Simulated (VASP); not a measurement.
Input of a VASP 6.6.1 run:

Contents of INCAR:

```
PREC = Accurate
ENCUT = 600
EDIFF = 1E-6
ISMEAR = 0
SIGMA = 0.15
LREAL = False
LASPH = True
NELM = 80
ALGO = Fast
ISIF = 3
LWAVE = False
LCHARG = False
GGA = PE
IBRION = 2
NSW = 100
EDIFFG = -0.01
```

Contents of KPOINTS:

```
regular mesh
0
Gamma
  12 12 12
```

POSCAR

```
AlCo
1.0
    2.8519024034      0.0000000000      0.0000000000
    0.0000000000      2.8519024034      0.0000000000
    0.0000000000      0.0000000000      2.8519024034
Al Co
1 1
Direct
    0.0135156604     -0.0162647110     -0.0156327628
    0.4864843396      0.5162647110      0.5156327628
```

Potentials or basis: VASP PAW PBE potentials, release 64 (Al, Co).

Command:

```sh
$ cat potpaw_PBE.64/Al/POTCAR potpaw_PBE.64/Co/POTCAR > POTCAR
$ mpirun -np 1 vasp_std > vasp.out
```

Question: Estimate the band gap on the k mesh.

Answer: Zero (bands 6 and 7 overlap by 2.63 eV).

Question: Estimate the relaxed cell.

Answer: a = 2.853 Å, b = 2.852 Å, c = 2.852 Å, α = 90.00°, β = 90.00°, γ = 90.00°.

Final structure:
```
CELL_PARAMETERS angstrom
2.85256 0.00007 0.00007
0.00007 2.85224 -0.00009
0.00007 -0.00009 2.85231
ATOMIC_POSITIONS crystal
Al 0.99992 0.00009 0.00009
Co 0.50008 0.49991 0.49991
```

Caveat: the run has no spin polarisation. Spin polarisation is off, so any magnetic state and its effect on volume and gap are missing.

Timing: the PBE cell relaxation behind this (2 atoms in its input) needed 27 min of wall time on one MPI rank of Intel Xeon 8259CL. The host was shared with other jobs.
